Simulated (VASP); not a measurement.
# Al5P4 in VASP: single point with PBE+D3(BJ)

Aim: the single point of Al5P4 with PBE+D3(BJ).

Program: VASP 6.6.1. These are calculated values, not measurements. Logs are shortened: lines on timing, memory, paths and dates and some standing lists are left out, and cuts for length are marked.

## (1) The cell of the first run

The cell holds a slab with vacuum, 9 atoms: a = 7.853 Å, b = 7.853 Å, c = 15.509 Å, α = 90.00°, β = 90.00°, γ = 120.00°.

## (2) Single point, PBE+D3(BJ), collinear spin

INCAR reads:

```
SYSTEM = Al5P4
ALGO = Normal
DIPOL = 0.5 0.5 0.277
EDIFF = 1E-6
ENCUT = 400
GGA = PE
GGA_COMPAT = .False.
IDIPOL = 3
ISIF = 2
ISMEAR = 0
ISPIN = 2
IVDW = 12
LASPH = .True.
LCHARG = .False.
LDIPOL = .True.
LORBIT = 11
LREAL = .False.
LWAVE = .False.
MAGMOM = 0 0 0 0 1 0 0 0 0
NBANDS = 32
NELM = 200
NELMDL = -8
PREC = Accurate
SIGMA = 0.05
```

KPOINTS reads:

```
k-points
0
Gamma
  6 6 1
  0 0 0
```

POSCAR reads:

```
Al5P4
1.0
    7.8526112915     -0.0000000001      0.0000000000
   -3.9263056457      6.8005608646      0.0000000000
    0.0000000000      0.0000000000     15.5087508995
Al P
5 4
Direct
    0.1666666667      0.3333333333      0.2584831574
    0.1666666667      0.8333333333      0.2584831574
    0.6666666667      0.3333333333      0.2584831574
    0.6666666667      0.8333333333      0.2584831574
    0.2500000000      0.6666666667      0.4241867814
    0.3333333333      0.1666666667      0.2579189018
    0.3333333333      0.6666666667      0.2579189018
    0.8333333333      0.1666666667      0.2579189018
    0.8333333333      0.6666666667      0.2579189018
```

Potentials or basis: VASP PAW PBE potentials, release 64 (Al, P).

On the command line:

```bash
> cat potpaw_PBE.64/Al/POTCAR potpaw_PBE.64/P/POTCAR > POTCAR
> mpirun -np 1 vasp_std > vasp.out
```

OUTCAR:

```text
SYSTEM = Al5P4
   EDIFF = 1E-6
   ENCUT = 400
   GGA = PE
   ISIF = 2
   ISMEAR = 0
   ISPIN = 2
   IVDW = 12
   LASPH = .True.
   LORBIT = 11
   LREAL = .False.
   NELM = 200
   NELMDL = -8
   PREC = Accurate
 IVDW          = 12

 ion  position               nearest neighbor table
   1  0.167  0.333  0.258-   6 2.27   8 2.27   7 2.27
   2  0.167  0.833  0.258-   7 2.27   9 2.27   6 2.27   5 3.10
   3  0.667  0.333  0.258-   8 2.27   6 2.27   9 2.27
   4  0.667  0.833  0.258-   9 2.27   7 2.27   8 2.27
   5  0.250  0.667  0.424-   7 2.66   2 3.10
   6  0.333  0.167  0.258-   1 2.27   3 2.27   2 2.27
   7  0.333  0.667  0.258-   2 2.27   4 2.27   1 2.27   5 2.66
   8  0.833  0.167  0.258-   3 2.27   1 2.27   4 2.27
   9  0.833  0.667  0.258-   4 2.27   2 2.27   3 2.27

  LATTYP: Found a hexagonal cell.
 ALAT       =     7.8526112915
 C/A-ratio  =     1.9749800829

  Lattice vectors:

 A1 = (   7.8526112915,  -0.0000000001,   0.0000000000)
 A2 = (  -3.9263056457,   6.8005608646,   0.0000000000)
 A3 = (   0.0000000000,   0.0000000000,  15.5087508995)

Analysis of symmetry for initial positions (statically):
=====================================================================
 Subroutine PRICEL returns:
 Original cell was already a primitive cell.

 Routine SETGRP: Setting up the symmetry group for a
 hexagonal supercell.

 Subroutine GETGRP returns: Found  1 space group operations
 (whereof  1 operations were pure point group operations)
 out of a pool of 24 trial point group operations.

The static configuration has the point symmetry C_1 .

Analysis of symmetry for dynamics (positions and initial velocities):
=====================================================================
 Subroutine PRICEL returns:
 Original cell was already a primitive cell.

 Routine SETGRP: Setting up the symmetry group for a
 hexagonal supercell.

 Subroutine GETGRP returns: Found  1 space group operations
 (whereof  1 operations were pure point group operations)
 out of a pool of 24 trial point group operations.

The dynamic configuration has the point symmetry C_1 .

Analysis of structural, dynamic, and magnetic symmetry:
=====================================================================
 Subroutine PRICEL returns:
 Original cell was already a primitive cell.

 Routine SETGRP: Setting up the symmetry group for a
 hexagonal supercell.

 Subroutine GETGRP returns: Found  1 space group operations
 (whereof  1 operations were pure point group operations)
 out of a pool of 24 trial point group operations.

The overall configuration has the point symmetry C_1 .

 Subroutine INISYM returns: Found  1 space group operations
 (whereof  1 operations are pure point group operations),
 and found     1 'primitive' translations

----------------------------------------------------------------------------------------

                                     Primitive cell

  volume of cell :     828.2008

  direct lattice vectors                    reciprocal lattice vectors
     7.852611291 -0.000000000  0.000000000     0.127346174  0.073523348  0.000000000
    -3.926305646  6.800560865  0.000000000     0.000000000  0.147046695  0.000000000
     0.000000000  0.000000000 15.508750900     0.000000000  0.000000000  0.064479725

  length of vectors
     7.852611291  7.852611292 15.508750900     0.147046695  0.147046695  0.064479725

  position of ions in fractional coordinates (direct lattice)
     0.166666667  0.333333333  0.258483157
     0.166666667  0.833333333  0.258483157
     0.666666667  0.333333333  0.258483157
     0.666666667  0.833333333  0.258483157
     0.250000000  0.666666667  0.424186781
     0.333333333  0.166666667  0.257918902
     0.333333333  0.666666667  0.257918902
     0.833333333  0.166666667  0.257918902
     0.833333333  0.666666667  0.257918902

  ion indices of the primitive-cell ions
   primitive index   ion index
                 1           1
                 2           2
                 3           3
                 4           4
                 5           5
                 6           6
                 7           7
                 8           8
                 9           9

----------------------------------------------------------------------------------------

 KPOINTS: k-points

Automatic generation of k-mesh.
 Grid dimensions read from file:
 generate k-points for:    6    6    1

 Generating k-lattice:

  Cartesian coordinates                     Fractional coordinates (reciprocal lattice)
     0.021224362  0.012253891  0.000000000     0.166666667  0.000000000  0.000000000
     0.000000000  0.024507783  0.000000000     0.000000000  0.166666667  0.000000000
     0.000000000  0.000000000  0.064479725     0.000000000  0.000000000  1.000000000

  Length of vectors
     0.024507783  0.024507783  0.064479725

  Shift w.r.t. Gamma in fractional coordinates (k-lattice)
     0.000000000  0.000000000  0.000000000

 Subroutine IBZKPT returns following result:
 ===========================================

 Found     20 irreducible k-points:

 Following reciprocal coordinates:
            Coordinates               Weight
  0.000000  0.000000  0.000000      1.000000
  0.166667  0.000000  0.000000      2.000000
 -0.000000  0.166667  0.000000      2.000000
 -0.166667  0.166667  0.000000      2.000000
  0.333333  0.000000  0.000000      2.000000
  0.000000  0.333333  0.000000      2.000000
[... 12 lines left out ...]
  0.500000 -0.166667  0.000000      2.000000
  0.333333  0.333333  0.000000      2.000000
   k-points           NKPTS =     20   k-points in BZ     NKDIM =     20   number of bands    NBANDS=     32
   number of dos      NEDOS =    301   number of ions     NIONS =      9
   total plane-waves  NPLWV = 314928
   dimension x,y,z NGX =    54 NGY =   54 NGZ =  108
   dimension x,y,z NGXF=   108 NGYF=  108 NGZF=  216
   ions per type =               5   4
   NGX,Y,Z   is equivalent  to a cutoff of  11.43, 11.43, 11.58 a.u.
   NGXF,Y,Z  is equivalent  to a cutoff of  22.86, 22.86, 23.15 a.u.
 SYSTEM =  Al5P4
   PREC   = accura    normal or accurate (medium, high low for compatibility)
   ISTART =      0    job   : 0-new  1-cont  2-samecut
   ICHARG =      2    charge: 1-file 2-atom 10-const
   ISPIN  =      2    spin polarized calculation?
   LNONCOLLINEAR =      F non collinear calculations
   LSORBIT =      F    spin-orbit coupling
   LASPH  =      T    aspherical Exc in radial PAW
   ENCUT  =  400.0 eV  29.40 Ry    5.42 a.u.  12.81 12.81 25.29*2*pi/ulx,y,z
   NELM   =    200;   NELMIN=  2; NELMDL= -8     # of ELM steps
   EDIFF  = 0.1E-05   stopping-criterion for ELM
   LREAL  =      F    real-space projection
   EDIFFG = 0.1E-04   stopping-criterion for IOM
   NSW    =      0    number of steps for IOM
   IBRION =     -1    ionic relax: 0-MD 1-quasi-New 2-CG
   NFREE  =      0    steps in history (QN), initial steepest desc. (CG)
   ISIF   =      2    stress and relaxation
   ISYM   =      2    0-nonsym 1-usesym 2-fastsym
   POTIM  = 0.5000    time-step for ionic-motion
   TEBEG  =    0.0;   TEEND  =   0.0 temperature during run
   PSTRESS=    0.0 pullay stress
   NELECT =      35.0000    total number of electrons
   NUPDOWN=      -1.0000    fix difference up-down
   EMIN   =  10.00;   EMAX   =-10.00  energy-range for DOS
   EFERMI =   0.00;   METHOD = LEGACY
   ISMEAR =     0;   SIGMA  =   0.05  broadening in eV -4-tet -1-fermi 0-gaus
   EFERMI_NEDOS =   21; number of points for ismear=-14 and -15
   IALGO  =     38    algorithm
   IMIX   =      4    mixing-type and parameters
     AMIX     =   0.40;   BMIX     =  1.00
     AMIX_MAG =   1.60;   BMIX_MAG =  1.00
  volume/ion in A,a.u.               =      92.02       621.00
  Fermi-wavevector in a.u.,A,eV,Ry     =   0.570233  1.077584  4.424147  0.325166
  Thomas-Fermi vector in A             =   1.610201
   LORBIT       =     11    0 simple, 1 ext, 2 COOP (PROOUT), +10 PAW based schemes
   GGA     = PE    functional components
   LHFCALC =     F    Hartree Fock is set to
   AEXX    =    0.0000 exact exchange contribution
   IVDW    =    12    specifies the selected vdW correction
   LEPSILON=     F    determine dielectric tensor
   LRPA    =     F    only Hartree local field effects (RPA)
 spin polarized calculation
 Gauss-broadening in eV      SIGMA  =   0.05
  energy-cutoff  :      400.00
  volume of cell :      828.20
 maximum number of plane-waves:     15050
 NGX is ok and might be reduce to    54
   NGX = 25   NGY = 25   NGZ = 51

 dipolmoment           0.000000      0.000000     -0.003737 electrons x Angstroem

 number of electron      34.9999995 magnetization       0.9998029

 dipolmoment           0.000000      0.000000      0.023975 electrons x Angstroem

 Free energy of the ion-electron system (eV)
  ---------------------------------------------------
  ext. energy  EPLUGINS =         0.00000000
  ---------------------------------------------------
  free energy    TOTEN  =       -38.79279955 eV

  energy without entropy =      -38.78853102  energy(sigma->0) =      -38.79066529

 E-fermi :  -1.4563     XC(G=0):  -3.0704

 val. band max:       -1.4614868901   @ k =  -0.3333   0.5000   0.0000
 cond. band min:      -1.4419405403   @ k =  -0.0000   0.1667   0.0000
 fundamental gap:      0.0195463498
 Fermi energy:        -1.4563439394

 spin component 1

 k-point     1 :       0.0000    0.0000    0.0000
  band No.  band energies     occupation
      1     -13.9670      1.00000
      2     -12.8466      1.00000
      3     -12.4706      1.00000
      4     -12.4019      1.00000
      5      -8.6765      1.00000
      6      -8.6053      1.00000
[... 607 lines left out ...]
      6      -7.2675      1.00000
[... 21 lines left out ...]
     28       1.4965      0.00000
     29       1.5571      0.00000
 Fermi energy:        -1.4563439394

 spin component 2

 k-point     1 :       0.0000    0.0000    0.0000
  band No.  band energies     occupation
      1     -13.9244      1.00000
      2     -12.8204      1.00000
      3     -12.4541      1.00000
      4     -12.3828      1.00000
      5      -8.5994      1.00000
      6      -8.4945      1.00000
[... 607 lines left out ...]
      6      -7.1333      1.00000
[... 21 lines left out ...]
     28       1.5664      0.00000
     29       1.6349      0.00000
 [bands above 29 left out]

------------------------ aborting loop because EDIFF is reached ----------------------------------------

 vacuum level on the upper side and lower side of the slab       (xc-potential included)        -0.170        -0.164

 Edisp (eV)   -1.27280

 E8    (eV) :    -0.5632

  FORCE on cell =-STRESS in cart. coord.  units (eV):
  Direction    XX          YY          ZZ          XY          YZ          ZX
  --------------------------------------------------------------------------------------
  -------------------------------------------------------------------------------------
  Total       0.79850     0.70766    -0.07153    -0.04947    -0.13660    -0.34317
  in kB       1.54472     1.36900    -0.13838    -0.09571    -0.26426    -0.66388
  external pressure =        0.93 kB  Pullay stress =        0.00 kB

 VOLUME and BASIS-vectors are now :
 -----------------------------------------------------------------------------
  energy-cutoff  :      400.00
  volume of cell :      828.20
      direct lattice vectors                 reciprocal lattice vectors
     7.852611291 -0.000000000  0.000000000     0.127346174  0.073523348  0.000000000
    -3.926305646  6.800560865  0.000000000     0.000000000  0.147046695  0.000000000
     0.000000000  0.000000000 15.508750900     0.000000000  0.000000000  0.064479725

 POSITION                                       TOTAL-FORCE (eV/Angst)
 -----------------------------------------------------------------------------------
      0.00000      2.26685      4.00875         0.212013     -0.345473      0.119373
     -1.96315      5.66713      4.00875        -0.267657      0.272133      0.443520
      3.92631      2.26685      4.00875        -0.156061      0.013927     -0.040899
      1.96315      5.66713      4.00875         0.419405      0.097145     -0.110681
     -0.65438      4.53371      6.57861        -0.133761     -0.053185     -0.013876
      1.96315      1.13343      4.00000         0.066151      0.163878     -0.051436
     -0.00000      4.53371      4.00000         0.065120     -0.051652     -0.382949
      5.88946      1.13343      4.00000        -0.066239     -0.007069      0.052046
      3.92631      4.53371      4.00000        -0.138971     -0.089704     -0.015099
 -----------------------------------------------------------------------------------
    total drift:                                0.000015      0.000009     -0.001127

  FREE ENERGIE OF THE ION-ELECTRON SYSTEM (eV)
  ---------------------------------------------------
  free  energy   TOTEN  =       -40.0656039101 eV

  energy  without entropy=      -40.0613353799  energy(sigma->0) =      -40.06346965

 vacuum level on the upper side and lower side of the slab         2.090         2.097

 total charge

# of ion       s       p       d       tot
------------------------------------------
    1        0.408   0.381   0.000   0.790
    2        0.403   0.391   0.000   0.794
    3        0.413   0.375   0.000   0.789
    4        0.412   0.378   0.000   0.791
    5        0.599   0.160   0.000   0.759
    6        1.005   1.590   0.000   2.594
    7        1.013   1.594   0.000   2.607
    8        1.005   1.592   0.000   2.597
    9        1.006   1.588   0.000   2.594
--------------------------------------------------
tot          6.265   8.050   0.000  14.316

 magnetization (x)

# of ion       s       p       d       tot
------------------------------------------
    1        0.002   0.018   0.000   0.020
    2        0.004   0.035   0.000   0.039
    3        0.000   0.004   0.000   0.005
    4        0.003   0.012   0.000   0.015
    5       -0.002   0.072   0.000   0.070
    6        0.001   0.004   0.000   0.005
    7       -0.000  -0.002   0.000  -0.002
    8        0.000   0.003   0.000   0.003
    9        0.001   0.003   0.000   0.004
--------------------------------------------------
tot          0.010   0.150   0.000   0.159
```

Run time: 59 min. Hardware: 1 thread of Intel Xeon 8259CL, shared host; peak memory 1.2 GiB.

Results:

| Property | Result |
| --- | --- |
| Free energy | -40.0656 eV |
| Largest force | 0.585 eV/Å |
| Band gap on the k mesh | zero (filled and empty bands overlap) |
| Net moment | 1.00 μB per cell |
| Site moments | Al +0.02, +0.04, +0.01, +0.07 (each value once); P +0.01, -0.00, +0.00 (each value once) μB |
| Valence electrons inside the program's atomic spheres | Al 0.79, 0.76 (each value once); P 2.59, 2.61, 2.60 (each value once) |
| Dispersion energy per atom | -0.141 eV |

Forces in eV/Å, atoms in the order of the input:
```
Al   0.212 -0.345  0.119
Al  -0.268  0.272  0.444
Al  -0.156  0.014 -0.041
Al   0.419  0.097 -0.111
Al  -0.134 -0.053 -0.014
P    0.066  0.164 -0.051
P    0.065 -0.052 -0.383
P   -0.066 -0.007  0.052
P   -0.139 -0.090 -0.015
```
